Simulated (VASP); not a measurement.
# BN in VASP: notebook

Runs on BN. Level: PBE+D3(BJ). Tasks: single point, relaxation of the atoms.

All numbers are computed with VASP 6.6.1; they aren't measurements. Logs are shortened: lines on timing, memory, paths and dates and some standing lists are left out, and cuts for length are marked.

## 1. The cell of the first run

The cell holds a slab with vacuum, 8 atoms: a = 2.505 Å, b = 2.505 Å, c = 32.018 Å, α = 90.00°, β = 90.00°, γ = 60.07°.

## 2. Single point, PBE+D3(BJ)

File INCAR:

```
SYSTEM = BN
PREC = Accurate
ENCUT = 520
EDIFF = 1E-6
ISMEAR = 0
SIGMA = 0.05
LREAL = .FALSE.
LASPH = .TRUE.
NELM = 80
ALGO = Normal
ISIF = 2
LWAVE = .FALSE.
LCHARG = .TRUE.
LDIPOL = .TRUE.
IDIPOL = 3
DIPOL = 0.5 0.5 0.500
GGA = PE
IVDW = 12
LELF = .TRUE.
LVHAR = .TRUE.
LVACPOTAV = .TRUE.
NBANDS = 26
```

File KPOINTS:

```
Automatic mesh
0
G
  12 12 1
  0 0 0
```

File POSCAR:

```
BN
1.0
    2.5051851807      0.0000000000      0.0000000000
    1.2500915888      2.1709960408      0.0000000000
    0.0000000000      0.0000000000     32.0184465684
B N
4 4
Direct
    0.4998931263      0.4998931263      0.3435519577
    0.9998931263      0.9998931263      0.4478506526
    0.4998931263      0.4998931263      0.5521493474
    0.9998931263      0.9998931263      0.6564480423
    0.8334068837      0.8334068837      0.3435519577
    0.3334068837      0.3334068837      0.4478506526
    0.8334068837      0.8334068837      0.5521493474
    0.3334068837      0.3334068837      0.6564480423
```

Potentials or basis: VASP PAW PBE potentials, release 64 (B, N).

Run with:

```sh
$ cat potpaw_PBE.64/B/POTCAR potpaw_PBE.64/N/POTCAR > POTCAR
$ mpirun -np 1 vasp_std > vasp.out
```

OUTCAR:

```text
SYSTEM = BN
   PREC = Accurate
   ENCUT = 520
   EDIFF = 1E-6
   ISMEAR = 0
   LREAL = .FALSE.
   LASPH = .TRUE.
   NELM = 80
   ISIF = 2
   GGA = PE
   IVDW = 12
 IVDW          = 12

 ion  position               nearest neighbor table
   1  0.500  0.500  0.344-   5 1.45   5 1.45   5 1.45
   2  1.000  1.000  0.448-   6 1.45   6 1.45   6 1.45
   3  0.500  0.500  0.552-   7 1.45   7 1.45   7 1.45
   4  1.000  1.000  0.656-   8 1.45   8 1.45   8 1.45
   5  0.833  0.833  0.344-   1 1.45   1 1.45   1 1.45
   6  0.333  0.333  0.448-   2 1.45   2 1.45   2 1.45
   7  0.833  0.833  0.552-   3 1.45   3 1.45   3 1.45
   8  0.333  0.333  0.656-   4 1.45   4 1.45   4 1.45

  LATTYP: Found a base centered orthorhombic cell.
 ALAT       =     2.5076849351
 B/A-ratio  =     1.7297483270
 C/A-ratio  =    12.7681297282

  Lattice vectors:

 A1 = (  -1.2500915888,  -2.1709960408,   0.0000000000)
 A2 = (   2.5051851807,   0.0000000000,   0.0000000000)
 A3 = (   0.0000000000,   0.0000000000,  32.0184465684)

Analysis of symmetry for initial positions (statically):
=====================================================================
 Subroutine PRICEL returns:
 Original cell was already a primitive cell.

 Routine SETGRP: Setting up the symmetry group for a
 base centered orthorhombic supercell.

 Subroutine GETGRP returns: Found  4 space group operations
 (whereof  2 operations were pure point group operations)
 out of a pool of  8 trial point group operations.

The static configuration has the point symmetry C_1h.
 The point group associated with its full space group is C_2v.

Analysis of symmetry for dynamics (positions and initial velocities):
=====================================================================
 Subroutine PRICEL returns:
 Original cell was already a primitive cell.

 Routine SETGRP: Setting up the symmetry group for a
 base centered orthorhombic supercell.

 Subroutine GETGRP returns: Found  4 space group operations
 (whereof  2 operations were pure point group operations)
 out of a pool of  8 trial point group operations.

The dynamic configuration has the point symmetry C_1h.
 The point group associated with its full space group is C_2v.

 Subroutine INISYM returns: Found  4 space group operations
 (whereof  2 operations are pure point group operations),
 and found     1 'primitive' translations

----------------------------------------------------------------------------------------

                                     Primitive cell

  volume of cell :     174.1402

  direct lattice vectors                    reciprocal lattice vectors
     2.505185181  0.000000000  0.000000000     0.399172088 -0.229849185  0.000000000
     1.250091589  2.170996041  0.000000000     0.000000000  0.460618067  0.000000000
     0.000000000  0.000000000 32.018446568     0.000000000  0.000000000  0.031231996

  length of vectors
     2.505185181  2.505185181 32.018446568     0.460618067  0.460618067  0.031231996

  position of ions in fractional coordinates (direct lattice)
     0.499893126  0.499893126  0.343551958
     0.999893126  0.999893126  0.447850653
     0.499893126  0.499893126  0.552149347
     0.999893126  0.999893126  0.656448042
     0.833406884  0.833406884  0.343551958
     0.333406884  0.333406884  0.447850653
     0.833406884  0.833406884  0.552149347
     0.333406884  0.333406884  0.656448042

  ion indices of the primitive-cell ions
   primitive index   ion index
                 1           1
                 2           2
                 3           3
                 4           4
                 5           5
                 6           6
                 7           7
                 8           8

----------------------------------------------------------------------------------------

 KPOINTS: Automatic mesh

Automatic generation of k-mesh.
 Grid dimensions read from file:
 generate k-points for:   12   12    1

 Generating k-lattice:

  Cartesian coordinates                     Fractional coordinates (reciprocal lattice)
     0.033264341 -0.019154099  0.000000000     0.083333333  0.000000000  0.000000000
     0.000000000  0.038384839  0.000000000     0.000000000  0.083333333  0.000000000
     0.000000000  0.000000000  0.031231996     0.000000000  0.000000000  1.000000000

  Length of vectors
     0.038384839  0.038384839  0.031231996

  Shift w.r.t. Gamma in fractional coordinates (k-lattice)
     0.000000000  0.000000000  0.000000000

 Subroutine IBZKPT returns following result:
 ===========================================

 Found     43 irreducible k-points:

 Following reciprocal coordinates:
            Coordinates               Weight
  0.000000  0.000000  0.000000      1.000000
  0.083333  0.000000  0.000000      4.000000
  0.166667  0.000000  0.000000      4.000000
  0.250000  0.000000  0.000000      4.000000
  0.333333  0.000000  0.000000      4.000000
  0.416667  0.000000  0.000000      4.000000
[... 16 lines left out ...]
  0.500000  0.166667  0.000000      4.000000
 -0.416667  0.166667  0.000000      4.000000
 [... further k-points ...]
   k-points           NKPTS =     43   k-points in BZ     NKDIM =     43   number of bands    NBANDS=     26
   number of dos      NEDOS =    301   number of ions     NIONS =      8
   total plane-waves  NPLWV =  96000
   dimension x,y,z NGX =    20 NGY =   20 NGZ =  240
   dimension x,y,z NGXF=    40 NGYF=   40 NGZF=  480
   ions per type =               4   4
   NGX,Y,Z   is equivalent  to a cutoff of  13.27, 13.27, 12.46 a.u.
   NGXF,Y,Z  is equivalent  to a cutoff of  26.54, 26.54, 24.92 a.u.
 SYSTEM =  BN
   PREC   = accura    normal or accurate (medium, high low for compatibility)
   ISTART =      0    job   : 0-new  1-cont  2-samecut
   ICHARG =      2    charge: 1-file 2-atom 10-const
   ISPIN  =      1    spin polarized calculation?
   LNONCOLLINEAR =      F non collinear calculations
   LSORBIT =      F    spin-orbit coupling
   LASPH  =      T    aspherical Exc in radial PAW
   ENCUT  =  520.0 eV  38.22 Ry    6.18 a.u.   4.66  4.66 59.53*2*pi/ulx,y,z
   NELM   =     80;   NELMIN=  2; NELMDL= -5     # of ELM steps
   EDIFF  = 0.1E-05   stopping-criterion for ELM
   LREAL  =      F    real-space projection
   EDIFFG = 0.1E-04   stopping-criterion for IOM
   NSW    =      0    number of steps for IOM
   IBRION =     -1    ionic relax: 0-MD 1-quasi-New 2-CG
   NFREE  =      0    steps in history (QN), initial steepest desc. (CG)
   ISIF   =      2    stress and relaxation
   ISYM   =      2    0-nonsym 1-usesym 2-fastsym
   POTIM  = 0.5000    time-step for ionic-motion
   TEBEG  =    0.0;   TEEND  =   0.0 temperature during run
   PSTRESS=    0.0 pullay stress
   NELECT =      32.0000    total number of electrons
   NUPDOWN=      -1.0000    fix difference up-down
   EMIN   =  10.00;   EMAX   =-10.00  energy-range for DOS
   EFERMI =   0.00;   METHOD = LEGACY
   ISMEAR =     0;   SIGMA  =   0.05  broadening in eV -4-tet -1-fermi 0-gaus
   EFERMI_NEDOS =   21; number of points for ismear=-14 and -15
   IALGO  =     38    algorithm
   IMIX   =      4    mixing-type and parameters
     AMIX     =   0.40;   BMIX     =  1.00
     AMIX_MAG =   1.60;   BMIX_MAG =  1.00
  volume/ion in A,a.u.               =      21.77       146.89
  Fermi-wavevector in a.u.,A,eV,Ry     =   0.930733  1.758830 11.786236  0.866264
  Thomas-Fermi vector in A             =   2.057152
   LORBIT       =      0    0 simple, 1 ext, 2 COOP (PROOUT), +10 PAW based schemes
   GGA     = PE    functional components
   LHFCALC =     F    Hartree Fock is set to
   AEXX    =    0.0000 exact exchange contribution
   IVDW    =    12    specifies the selected vdW correction
   LEPSILON=     F    determine dielectric tensor
   LRPA    =     F    only Hartree local field effects (RPA)
 non-spin polarized calculation
 Gauss-broadening in eV      SIGMA  =   0.05
  energy-cutoff  :      520.00
  volume of cell :      174.14
 maximum number of plane-waves:      4727
   NGX =  9   NGY =  9   NGZ =119

 dipolmoment           0.000000      0.000000      0.000000 electrons x Angstroem

 number of electron      31.9999996 magnetization

 dipolmoment           0.000000      0.000000     -0.000000 electrons x Angstroem

 Free energy of the ion-electron system (eV)
  ---------------------------------------------------
  ext. energy  EPLUGINS =         0.00000000
  ---------------------------------------------------
  free energy    TOTEN  =       -70.32725424 eV

  energy without entropy =      -70.32725424  energy(sigma->0) =      -70.32725424

 E-fermi :  -2.1095     XC(G=0):  -4.4709

 val. band max:       -2.3812952571   @ k =  -0.3333   0.3333   0.0000
 cond. band min:       1.4591499162   @ k =   0.5000   0.5000   0.0000
 fundamental gap:      3.8404451733
 Fermi energy:        -2.1094865135

 k-point     1 :       0.0000    0.0000    0.0000
  band No.  band energies     occupation
      1     -20.2448      2.00000
      2     -20.1685      2.00000
      3     -20.0808      2.00000
      4     -20.0170      2.00000
      5      -8.4958      2.00000
      6      -8.0298      2.00000
[... 18 lines left out ...]
     25       6.2595      0.00000
     26       7.2479      0.00000

 k-point     2 :       0.0833    0.0000    0.0000
  band No.  band energies     occupation
      1     -20.1096      2.00000
      2     -20.0345      2.00000
      3     -19.9482      2.00000
      4     -19.8855      2.00000
      5      -8.3105      2.00000
      6      -7.8488      2.00000
[... 18 lines left out ...]
     25       6.4400      0.00000
[... 608 lines left out ...]
     25       9.5695      0.00000
     26       9.7714      0.00000

 k-point    24 :      -0.4167    0.1667    0.0000
  band No.  band energies     occupation
      1     -16.8164      2.00000
      2     -16.8124      2.00000
      3     -16.7976      2.00000
      4     -16.7976      2.00000
      5     -11.0433      2.00000
      6     -11.0430      2.00000
[... 18 lines left out ...]
     25      10.5877      0.00000
     26      10.5958      0.00000

 [... further k-points ...]

------------------------ aborting loop because EDIFF is reached ----------------------------------------

 Edisp (eV)   -0.98008

 E8    (eV) :    -0.2945

  FORCE on cell =-STRESS in cart. coord.  units (eV):
  Direction    XX          YY          ZZ          XY          YZ          ZX
  --------------------------------------------------------------------------------------
  -------------------------------------------------------------------------------------
  Total       0.24904     0.20293    -0.02091     0.04004    -0.00000     0.00000
  in kB       2.29133     1.86708    -0.19239     0.36840    -0.00000     0.00000
  external pressure =        1.32 kB  Pullay stress =        0.00 kB

 VOLUME and BASIS-vectors are now :
 -----------------------------------------------------------------------------
  energy-cutoff  :      520.00
  volume of cell :      174.14
      direct lattice vectors                 reciprocal lattice vectors
     2.505185181  0.000000000  0.000000000     0.399172088 -0.229849185  0.000000000
     1.250091589  2.170996041  0.000000000     0.000000000  0.460618067  0.000000000
     0.000000000  0.000000000 32.018446568     0.000000000  0.000000000  0.031231996

 POSITION                                       TOTAL-FORCE (eV/Angst)
 -----------------------------------------------------------------------------------
      1.87724      1.08527     11.00000         0.006713      0.003881      0.014788
      3.75488      2.17076     14.33948        -0.000135     -0.000078      0.002631
      1.87724      1.08527     17.67896        -0.000135     -0.000078     -0.002631
      3.75488      2.17076     21.01845         0.006713      0.003881     -0.014788
      3.12967      1.80932     11.00000        -0.006644     -0.003841     -0.021656
      1.25204      0.72383     14.33948         0.000066      0.000038      0.001839
      3.12967      1.80932     17.67896         0.000066      0.000038     -0.001839
      1.25204      0.72383     21.01845        -0.006644     -0.003841      0.021656
 -----------------------------------------------------------------------------------
    total drift:                                0.000059      0.000034      0.000001

  FREE ENERGIE OF THE ION-ELECTRON SYSTEM (eV)
  ---------------------------------------------------
  free  energy   TOTEN  =       -71.3073292405 eV

  energy  without entropy=      -71.3073292405  energy(sigma->0) =      -71.30732924

 vacuum level on the upper side and lower side of the slab         3.367         3.367
```

Run time: 3.5 min. Hardware: 1 thread of Intel Xeon Platinum 8375C at 2.90GHz (Ice Lake), shared host; peak memory 0.39 GiB.

Results:

```yaml
Free_energy: -71.3073 eV
Largest_force: 0.023 eV/Å
Band_gap_on_the_k_mesh: 3.84 eV (least direct gap 4.23 eV)
Dispersion_energy_per_atom: -0.123 eV
```

Forces on the atoms (eV/Å):
```
B    0.007  0.004  0.015
B    0.000  0.000  0.003
B    0.000  0.000 -0.003
B    0.007  0.004 -0.015
N   -0.007 -0.004 -0.022
N    0.000  0.000  0.002
N    0.000  0.000 -0.002
N   -0.007 -0.004  0.022
```

Levels at points of the mesh, in eV from the valence-band top:
| k point | band 12 | band 13 | band 14 | band 15 | band 16 | band 17 | band 18 | band 19 | band 20 | band 21 |
| --- | --- | --- | --- | --- | --- | --- | --- | --- | --- | --- |
| (0.00, 0.00, 0.00) | -1.43 | -1.42 | -1.42 | -1.41 | -1.41 | 4.80 | 4.96 | 5.73 | 6.04 | 6.27 |
| (0.50, 0.00, 0.00) | -4.20 | -1.06 | -1.06 | -1.01 | -1.01 | 4.65 | 4.65 | 4.79 | 4.79 | 9.64 |
| (0.50, 0.50, 0.00) | -4.21 | -1.49 | -1.19 | -0.81 | -0.50 | 3.84 | 4.34 | 5.03 | 5.70 | 9.45 |

## 3. Relaxation of the atoms, PBE+D3(BJ)

File INCAR:

```
SYSTEM = BN
ALGO = Normal
DIPOL = 0.5 0.5 0.500
EDIFF = 1E-7
EDIFFG = -0.01
ENCUT = 520
GGA = PE
IBRION = 2
IDIPOL = 3
ISIF = 2
ISMEAR = 0
IVDW = 12
LASPH = .TRUE.
LCHARG = .FALSE.
LDIPOL = .TRUE.
LREAL = .FALSE.
LWAVE = .FALSE.
NELM = 100
NSW = 70
PREC = Accurate
SIGMA = 0.02
```

File KPOINTS:

```
k-points
0
G
  10 10 1
  0 0 0
```

File POSCAR:

```
BN
1.0
    2.5087542034      0.0014369843      0.0000000000
    1.2531178291      2.1733719020      0.0000000000
    0.0000000000      0.0000000000     32.6000000000
B N
2 2
Selective dynamics
Direct
    0.4999824924      0.4999824924      0.4493865031  F F T
    0.9999824924      0.4999824924      0.5506134969  F F T
    0.8333175176      0.8333175176      0.4493865031  T T T
    0.3333175176      0.8333175176      0.5506134969  T T T
```

Potentials or basis: VASP PAW PBE potentials, release 64 (B, N).

Run with:

```sh
$ cat potpaw_PBE.64/B/POTCAR potpaw_PBE.64/N/POTCAR > POTCAR
$ mpirun -np 1 vasp_std > vasp.out
```

It took 20 min on 1 thread of Oxide Virtual Turin-like, shared host; peak memory 0.31 GiB.

Results (log left out):

```yaml
Free_energy: -35.5996 eV
Energy_gained_by_relaxing: 0.3 meV/atom
Ionic_steps: 15
Band_gap_on_the_k_mesh: 4.30 eV (least direct gap 4.60 eV)
Dispersion_energy_per_atom: -0.105 eV
```

Step by step:
```tsv
step	energy change (eV)	largest force on free atoms (eV/Å)	pressure (GPa)
1	0.0000	0.0335	-0.04
2	-0.0001	0.0200	-0.04
3	-0.0001	0.0189	-0.04
4	-0.0001	0.0204	-0.04
5	-0.0002	0.0261	-0.04
6	-0.0002	0.0786	-0.04
7	-0.0002	0.0785	-0.04
8	-0.0003	0.0781	-0.04
9	-0.0003	0.0773	-0.04
10	-0.0004	0.0757	-0.04
11	-0.0005	0.0725	-0.04
12	-0.0007	0.0659	-0.05
13	-0.0009	0.0528	-0.05
14	-0.0010	0.0465	-0.06
15	-0.0010	0.0050	-0.06
```

Final structure:
```yaml
crystal:
  lattice:
    - [2.50875, 0.00144, 0.00000]
    - [1.25312, 2.17337, 0.00000]
    - [0.00000, 0.00000, 32.60000]
  atoms:
    - { symbol: B, position: [0.49998, 0.49998, 0.44813] }
    - { symbol: B, position: [0.99998, 0.49998, 0.55187] }
    - { symbol: N, position: [0.83334, 0.83326, 0.44809] }
    - { symbol: N, position: [0.33334, 0.83327, 0.55191] }
```

Levels at points of the mesh, in eV from the valence-band top:
```tsv
k point	band 5	band 6	band 7	band 8	band 9	band 10	band 11	band 12
(0.00, 0.00, 0.00)	-1.31	-1.30	-1.30	-1.29	4.83	5.32	5.88	6.19
(0.50, 0.00, 0.00)	-4.08	-4.08	-0.88	-0.88	4.84	4.84	9.76	9.76
(0.00, 0.50, 0.00)	-4.10	-4.07	-1.15	-0.58	4.30	5.38	9.65	9.88
```
